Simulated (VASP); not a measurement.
A run of VASP 6.6.1:

File INCAR:

```
ALGO = Normal
EDIFF = 1E-6
ENCUT = 500
GGA = PE
GGA_COMPAT = F
ISIF = 2
ISMEAR = 0
LASPH = T
LCHARG = T
LELF = T
LREAL = F
LVHAR = T
LWAVE = F
NBANDS = 11
NELM = 120
PREC = Accurate
SIGMA = 0.02
```

File KPOINTS:

```
k-points
0
Gamma
  10 10 10
```

The input POSCAR:

```
Si
1.0
    0.0000000000      2.7071696709      2.7071696709
    2.7071696709      0.0000000000      2.7071696709
    2.7071696709      2.7071696709      0.0000000000
Si
2
Direct
    0.7500000000      0.7500000000      0.7500000000
    0.5000000000      0.5000000000      0.5000000000
```

Potentials or basis: VASP PAW PBE potentials, release 64 (Si).

Launch:

```bash
$ cat potpaw_PBE.64/Si/POTCAR > POTCAR
$ mpirun -np 1 vasp_std > vasp.out
```

Hardware: 1 thread of Intel(R) Xeon(R) Processor (Emerald Rapids) (shared host).

Q: Estimate the wall time of this run.

A: Run time: 18 s on 1 thread of Intel(R) Xeon(R) Processor (Emerald Rapids), with other jobs on the host, peak memory 0.15 GiB. Counts: scf iterations 11, k points 47.
